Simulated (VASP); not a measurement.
# Si16C16O (a cell with a defect) in VASP: single point with PBE

Aim: the single point of Si16C16O (a cell with a defect) with PBE.

Everything below comes from runs of VASP 6.6.1. Logs are shortened: lines on timing, memory, paths and dates and some standing lists are left out, and cuts for length are marked.

## (1) The cell of the first run

The cell holds a defect, 33 atoms: a = 6.188 Å, b = 6.188 Å, c = 10.129 Å, α = 90.00°, β = 90.00°, γ = 120.00°.

## (2) Single point, PBE

The input, INCAR:

```
SYSTEM = Si16C16O
ALGO = Normal ; EDIFF = 1E-6
ENCUT = 520 ; GGA = PE
GGA_COMPAT = .False. ; ISIF = 2
ISMEAR = -1 ; LASPH = .True.
LCHARG = .True. ; LELF = .True.
LREAL = Auto ; LVHAR = .True.
LWAVE = .False. ; NBANDS = 89
NELECT = 136.0 ; NELM = 120
PREC = Accurate ; SIGMA = 0.01
```

The input, KPOINTS:

```
Automatic mesh
0
Gamma
  1 1 1
  0.25 0.25 0.25
```

The input, POSCAR:

```
Si16C16O
1.0
    6.1879230300      0.0000000600      0.0000000000
   -3.0939615600      5.3588985100      0.0000000000
    0.0000000000      0.0000000000     10.1287833600
Si C O
16 16 1
Direct
    0.3332993609      0.1647075380      0.9444383062
    0.1644318771      0.3348279477      0.4350987521
   -0.0023650360     -0.0021366331      0.6878489501
    0.0013754036      0.0020358661      0.1880054032
    0.3531892567      0.6750280812      0.9348758546
    0.1635017938      0.8334529907      0.4352201882
   -0.0004136436      0.4989934023      0.6779439105
   -0.0024569483      0.4994449877      0.1788137761
    0.8232268444      0.1449495543      0.9348888868
    0.6656768543      0.3344789898      0.4351424888
    0.4995113915     -0.0018888266      0.6871668346
    0.4951734741      0.0015689736      0.1880814242
    0.8235227749      0.6748812174      0.9356971774
    0.6644848184      0.8342718101      0.4368906751
    0.5009970349      0.5006946791      0.6878580331
    0.4959437283      0.4960024836      0.1882577534
    0.3337234772      0.1648146496      0.7513063247
    0.1628897717      0.3358497995      0.2511989752
   -0.0000002304      0.0013596078      0.4994306641
    0.0174908982      0.0082261306      0.0101539342
    0.3206575202      0.6579432274      0.7405995107
    0.1612428313      0.8314632162      0.2512127972
   -0.0009285811      0.5004845669      0.4938807379
   -0.0007170376      0.4985087878     -0.0052622312
    0.8401558270      0.1774461576      0.7405086804
    0.6658047283      0.3348342867      0.2514261496
    0.4976407482      0.0007772064      0.4989187566
    0.4909701373      0.0065412641      0.0089028462
    0.8401298585      0.6585556608      0.7416654827
    0.6631473683      0.8342886046      0.2508660626
    0.4983778742      0.4986231714      0.4993185085
    0.4904755943      0.4810803873      0.0102614496
   -0.3324357431     -0.1695288646      0.8797036804
```

Potentials or basis: VASP PAW PBE potentials, release 64 (Si, C, O).

On the command line:

```
cat potpaw_PBE.64/Si/POTCAR potpaw_PBE.64/C/POTCAR potpaw_PBE.64/O/POTCAR > POTCAR
mpirun -np 1 vasp_std > vasp.out
```

OUTCAR:

```text
SYSTEM = Si16C16O
   EDIFF = 1E-6
   ENCUT = 520
   GGA = PE
   ISIF = 2
   ISMEAR = -1
   LASPH = .True.
   LREAL = Auto
   NELECT = 136.0
   NELM = 120
   PREC = Accurate

 ion  position               nearest neighbor table
   1  0.333  0.165  0.944-  28 1.81  20 1.82  32 1.82  17 1.96  12 3.02   4 3.04  16 3.04   5 3.09
                            13 3.10   9 3.10  13 3.10   9 3.10   5 3.10
   2  0.164  0.335  0.435-  18 1.86  23 1.87  19 1.90  31 1.90   7 3.03  16 3.07   4 3.07  10 3.09
                             6 3.09  14 3.09  14 3.10   6 3.10  10 3.10  15 3.13   3 3.13   8 3.15
   3  0.998  0.998  0.688-  25 1.88  29 1.90  19 1.91  17 1.91   9 3.04  13 3.05  15 3.07  11 3.08
                             7 3.09   7 3.10  11 3.10  14 3.11   6 3.11  15 3.11   2 3.13
   4  0.001  0.002  0.188-  20 1.80  22 1.88  18 1.90  30 1.92   1 3.04  12 3.06  16 3.06   6 3.07
                             2 3.07   9 3.09   8 3.09   8 3.10  13 3.10  14 3.10  16 3.13  12 3.13
   5  0.353  0.675  0.935-  33 1.78  28 1.94  32 1.94  21 1.98  24 1.99   9 2.91  13 2.91  15 3.04
                            11 3.05  16 3.09   1 3.09   1 3.10  12 3.11   8 3.12
   6  0.164  0.833  0.435-  22 1.86  23 1.88  19 1.89  27 1.90   7 3.04   4 3.07  12 3.07  10 3.08
                             2 3.09  14 3.09  14 3.10   2 3.10  10 3.10   3 3.11  11 3.12
   7  1.000  0.499  0.678-  29 1.83  21 1.83  25 1.84  23 1.86   2 3.03  10 3.04   6 3.04  15 3.09
                            11 3.09   3 3.09   3 3.10  11 3.10  15 3.10
   8  0.998  0.499  0.179-  24 1.86  18 1.91  26 1.92  22 1.92   4 3.09  13 3.09  12 3.09  16 3.09
                            12 3.10  16 3.10   4 3.10   9 3.12   5 3.12   2 3.15  10 3.15
   9  0.823  0.145  0.935-  33 1.78  20 1.94  28 1.94  25 1.98  24 1.99   5 2.91  13 2.91   3 3.04
                            11 3.05   4 3.09   1 3.10   1 3.10  12 3.11   8 3.12
  10  0.666  0.334  0.435-  26 1.86  23 1.88  31 1.89  27 1.90   7 3.04  16 3.07  12 3.07   6 3.08
                             2 3.09  14 3.09  14 3.10   2 3.10   6 3.10  15 3.11  11 3.13   8 3.15
  11  0.500  0.998  0.687-  17 1.90  21 1.90  25 1.90  27 1.91   5 3.05   9 3.05  15 3.08   3 3.08
                            14 3.09   7 3.09   7 3.10   3 3.10  15 3.11   6 3.12  10 3.13
  12  0.495  0.002  0.188-  28 1.82  26 1.90  22 1.90  30 1.91   1 3.02   4 3.06  16 3.06   6 3.07
                            10 3.07   8 3.09   8 3.10  14 3.10   5 3.11   9 3.11  16 3.13   4 3.13
  13  0.824  0.675  0.936-  33 1.76  32 1.95  20 1.95  29 1.97  24 1.98   9 2.91   5 2.91  15 3.05
                             3 3.05   8 3.09   1 3.10   1 3.10   4 3.10  16 3.10
  14  0.664  0.834  0.437-  30 1.88  27 1.89  19 1.91  31 1.91  11 3.09   6 3.09  10 3.09   2 3.09
                             2 3.10  10 3.10   6 3.10  12 3.10   4 3.10  16 3.10   3 3.11  15 3.11
  15  0.501  0.501  0.688-  21 1.89  29 1.90  31 1.91  17 1.91   5 3.04  13 3.05   3 3.07  11 3.08
                             7 3.09   7 3.10  11 3.11  14 3.11   3 3.11  10 3.11   2 3.13
  16  0.496  0.496  0.188-  32 1.80  26 1.89  18 1.90  30 1.92   1 3.04  12 3.06   4 3.06  10 3.07
                             2 3.07   5 3.09   8 3.09   8 3.10  14 3.10  13 3.10   4 3.13  12 3.13
  17  0.334  0.165  0.751-  11 1.90  15 1.91   3 1.91   1 1.96
  18  0.163  0.336  0.251-   2 1.86  16 1.90   4 1.90   8 1.91
  19  1.000  0.001  0.499-   6 1.89   2 1.90  14 1.91   3 1.91
  20  0.017  0.008  0.010-   4 1.80   1 1.82   9 1.94  13 1.95
  21  0.321  0.658  0.741-   7 1.83  15 1.89  11 1.90   5 1.98
  22  0.161  0.831  0.251-   6 1.86   4 1.88  12 1.90   8 1.92
[... 8 lines left out ...]
  31  0.498  0.499  0.499-  10 1.89   2 1.90  14 1.91  15 1.91
  32  0.490  0.481  0.010-  16 1.80   1 1.82   5 1.94  13 1.95
  33  0.668  0.830  0.880-  13 1.76   5 1.78   9 1.78

  LATTYP: Found a hexagonal cell.
 ALAT       =     6.1879230300
 C/A-ratio  =     1.6368631786

  Lattice vectors:

 A1 = (   6.1879230300,   0.0000000600,   0.0000000000)
 A2 = (  -3.0939615600,   5.3588985100,   0.0000000000)
 A3 = (   0.0000000000,   0.0000000000,  10.1287833600)

Analysis of symmetry for initial positions (statically):
=====================================================================
 Subroutine PRICEL returns:
 Original cell was already a primitive cell.

 Routine SETGRP: Setting up the symmetry group for a
 hexagonal supercell.

 Subroutine GETGRP returns: Found  1 space group operations
 (whereof  1 operations were pure point group operations)
 out of a pool of 24 trial point group operations.

The static configuration has the point symmetry C_1 .

Analysis of symmetry for dynamics (positions and initial velocities):
=====================================================================
 Subroutine PRICEL returns:
 Original cell was already a primitive cell.

 Routine SETGRP: Setting up the symmetry group for a
 hexagonal supercell.

 Subroutine GETGRP returns: Found  1 space group operations
 (whereof  1 operations were pure point group operations)
 out of a pool of 24 trial point group operations.

The dynamic configuration has the point symmetry C_1 .

 Subroutine INISYM returns: Found  1 space group operations
 (whereof  1 operations are pure point group operations),
 and found     1 'primitive' translations

----------------------------------------------------------------------------------------

                                     Primitive cell

  volume of cell :     335.8750

[... 85 lines left out ...]
 generate k-points for:    1    1    1

 Generating k-lattice:

  Cartesian coordinates                     Fractional coordinates (reciprocal lattice)
     0.161605112  0.093302757  0.000000000     1.000000000  0.000000000  0.000000000
    -0.000000002  0.186605511  0.000000000     0.000000000  1.000000000  0.000000000
     0.000000000  0.000000000  0.098728541     0.000000000  0.000000000  1.000000000

  Length of vectors
     0.186605511  0.186605511  0.098728541

  Shift w.r.t. Gamma in fractional coordinates (k-lattice)
     0.250000000  0.250000000  0.250000000

 Subroutine IBZKPT returns following result:
 ===========================================

 Found      6 irreducible k-points:

 Following reciprocal coordinates:
            Coordinates               Weight
  0.250000  0.250000  0.250000      2.000000
 -0.250000  0.500000  0.250000      2.000000
  0.500000  0.250000  0.250000      2.000000
 -0.250000 -0.250000  0.250000      2.000000
  0.250000  0.500000  0.250000      2.000000
  0.500000 -0.250000  0.250000      2.000000
   k-points           NKPTS =      6   k-points in BZ     NKDIM =      6   number of bands    NBANDS=     89
   number of dos      NEDOS =    301   number of ions     NIONS =     33
   total plane-waves  NPLWV = 184320
   dimension x,y,z NGX =    48 NGY =   48 NGZ =   80
   dimension x,y,z NGXF=    96 NGYF=   96 NGZF=  160
   ions per type =              16  16   1
   NGX,Y,Z   is equivalent  to a cutoff of  12.90, 12.90, 13.13 a.u.
   NGXF,Y,Z  is equivalent  to a cutoff of  25.79, 25.79, 26.26 a.u.
 SYSTEM =  Si16C16O
   PREC   = accura    normal or accurate (medium, high low for compatibility)
   ISTART =      0    job   : 0-new  1-cont  2-samecut
   ICHARG =      2    charge: 1-file 2-atom 10-const
   ISPIN  =      1    spin polarized calculation?
   LNONCOLLINEAR =      F non collinear calculations
   LSORBIT =      F    spin-orbit coupling
   LASPH  =      T    aspherical Exc in radial PAW
   ENCUT  =  520.0 eV  38.22 Ry    6.18 a.u.  11.51 11.51 18.83*2*pi/ulx,y,z
   NELM   =    120;   NELMIN=  2; NELMDL= -5     # of ELM steps
   EDIFF  = 0.1E-05   stopping-criterion for ELM
   LREAL  =      T    real-space projection
   EDIFFG = 0.1E-04   stopping-criterion for IOM
   NSW    =      0    number of steps for IOM
   IBRION =     -1    ionic relax: 0-MD 1-quasi-New 2-CG
   NFREE  =      0    steps in history (QN), initial steepest desc. (CG)
   ISIF   =      2    stress and relaxation
   ISYM   =      2    0-nonsym 1-usesym 2-fastsym
   POTIM  = 0.5000    time-step for ionic-motion
   TEBEG  =    0.0;   TEEND  =   0.0 temperature during run
   PSTRESS=    0.0 pullay stress
   NELECT =     136.0000    total number of electrons
   NUPDOWN=      -1.0000    fix difference up-down
   EMIN   =  10.00;   EMAX   =-10.00  energy-range for DOS
   EFERMI =   0.00;   METHOD = LEGACY
   ISMEAR =    -1;   SIGMA  =   0.01  broadening in eV -4-tet -1-fermi 0-gaus
   EFERMI_NEDOS =   21; number of points for ismear=-14 and -15
   IALGO  =     38    algorithm
   IMIX   =      4    mixing-type and parameters
     AMIX     =   0.40;   BMIX     =  1.00
     AMIX_MAG =   1.60;   BMIX_MAG =  1.00
  volume/ion in A,a.u.               =      10.18        68.68
  Fermi-wavevector in a.u.,A,eV,Ry     =   1.211142  2.288727 19.957924  1.466866
  Thomas-Fermi vector in A             =   2.346667
   LORBIT       =      0    0 simple, 1 ext, 2 COOP (PROOUT), +10 PAW based schemes
   GGA     = PE    functional components
   LHFCALC =     F    Hartree Fock is set to
   AEXX    =    0.0000 exact exchange contribution
   IVDW    =     0    specifies the selected vdW correction
   LEPSILON=     F    determine dielectric tensor
   LRPA    =     F    only Hartree local field effects (RPA)
 non-spin polarized calculation
  energy-cutoff  :      520.00
  volume of cell :      335.88
 maximum number of plane-waves:      9024
 NGX is ok and might be reduce to    48

 number of electron     136.0000001 magnetization

 Free energy of the ion-electron system (eV)
  ---------------------------------------------------
  ext. energy  EPLUGINS =         0.00000000
  ---------------------------------------------------
  free energy    TOTEN  =      -230.52241505 eV

  energy without entropy =     -230.52241505  energy(sigma->0) =     -230.52241505

 E-fermi :   9.1139     XC(G=0): -11.4871

 val. band max:        8.8170189109   @ k =   0.2500   0.2500   0.2500
 cond. band min:      11.6339353775   @ k =  -0.2500   0.5000   0.2500
 fundamental gap:      2.8169164666
 Fermi energy:         9.1138813739

 k-point     1 :       0.2500    0.2500    0.2500
  band No.  band energies     occupation
      1     -11.3003      2.00000
      2      -6.5516      2.00000
      3      -5.7642      2.00000
      4      -5.5884      2.00000
      5      -5.4729      2.00000
      6      -4.9338      2.00000
[... 487 lines left out ...]
     79      13.7023      0.00000
     80      13.8219      0.00000
 [bands above 80 left out]

------------------------ aborting loop because EDIFF is reached ----------------------------------------

  FORCE on cell =-STRESS in cart. coord.  units (eV):
  Direction    XX          YY          ZZ          XY          YZ          ZX
  --------------------------------------------------------------------------------------
  -------------------------------------------------------------------------------------
  Total       28.5007405     27.1158072     46.8670938     -1.2344534      0.0467332     -0.2197986
  in kB      135.9530660    129.3467140    223.5634931     -5.8885390      0.2229247     -1.0484745
  external PRESSURE =     162.9544244 kB  Pullay stress =       0.0000000 kB

 VOLUME and BASIS-vectors are now :
 -----------------------------------------------------------------------------
  energy-cutoff  :      520.00
  volume of cell :      335.88
      direct lattice vectors                 reciprocal lattice vectors
     6.187923030  0.000000060  0.000000000     0.161605112  0.093302757  0.000000000
    -3.093961560  5.358898510  0.000000000    -0.000000002  0.186605511  0.000000000
     0.000000000  0.000000000 10.128783360     0.000000000  0.000000000  0.098728541

 POSITION                                       TOTAL-FORCE (eV/Angst)
 -----------------------------------------------------------------------------------
      1.55283      0.88265      9.56601        -0.100906      0.117157      0.002668
     -0.01845      1.79431      4.40702         0.111193     -0.050047      0.015702
      3.08594      5.34745      6.96707         0.125670     -0.030151     -0.021322
      0.00221      0.01091      1.90427        -0.093864      0.090999      0.053575
      0.09700      3.61741      9.46915        -0.012520     -0.061418     -0.001664
     -1.56693      4.46639      4.40825         0.127693     -0.066941     -0.035889
[... 25 lines left out ...]
      1.54658      2.57806      0.10394         0.017944     -0.045127     -0.091503
      1.56139      4.45041      8.91033        -0.177005      0.123457     -0.005952
 -----------------------------------------------------------------------------------
    total drift:                                0.046479     -0.016595     -0.010201

  FREE ENERGIE OF THE ION-ELECTRON SYSTEM (eV)
  ---------------------------------------------------
  free  energy   TOTEN  =      -230.5224150457 eV

  energy  without entropy=     -230.5224150457  energy(sigma->0) =     -230.52241505
```

It took 5.7 min on 1 thread of Intel Xeon 8481C, shared host; peak memory 0.48 GiB.

Results:

```yaml
Free_energy: -230.5224 eV
Largest_force: 0.228 eV/Å
```

Forces in eV/Å, atoms in the order of the input:
```
Si  -0.101  0.117  0.003
Si   0.111 -0.050  0.016
Si   0.126 -0.030 -0.021
Si  -0.094  0.091  0.054
Si  -0.013 -0.061 -0.002
Si   0.128 -0.067 -0.036
Si   0.092 -0.087 -0.007
Si  -0.077  0.075  0.002
Si   0.000  0.029 -0.024
Si   0.099 -0.042  0.021
Si   0.159 -0.048  0.043
Si  -0.092  0.042 -0.088
Si   0.011 -0.016  0.015
Si   0.107 -0.079 -0.001
Si   0.056 -0.076 -0.033
Si  -0.094  0.057  0.005
C   -0.168  0.083  0.002
C    0.116 -0.133  0.048
C   -0.057 -0.002 -0.027
C   -0.013 -0.042 -0.098
C   -0.107  0.135  0.055
C    0.220 -0.059  0.012
C   -0.134  0.029  0.009
C    0.012 -0.002  0.017
C   -0.211  0.057  0.064
C    0.141 -0.068 -0.041
C   -0.097  0.042  0.037
C    0.012  0.015  0.188
C   -0.055  0.036 -0.109
C    0.174 -0.080  0.003
C   -0.093  0.058 -0.007
C    0.018 -0.045 -0.092
O   -0.177  0.123 -0.006
```

Levels at points of the mesh, in eV from the Fermi level:
| k point | band 64 | band 65 | band 66 | band 67 | band 68 | band 69 | band 70 | band 71 | band 72 | band 73 |
| --- | --- | --- | --- | --- | --- | --- | --- | --- | --- | --- |
| (0.25, 0.25, 0.25) | -1.89 | -1.56 | -1.02 | -0.86 | -0.30 | 2.56 | 2.80 | 2.89 | 3.01 | 3.26 |

Caveat: the k points lie up to 0.59 Å⁻¹ apart; the cell carries a net charge on a neutralising background, which shifts energy and pressure; the cell is charged against a uniform background, so pressure and absolute levels hang on convention.
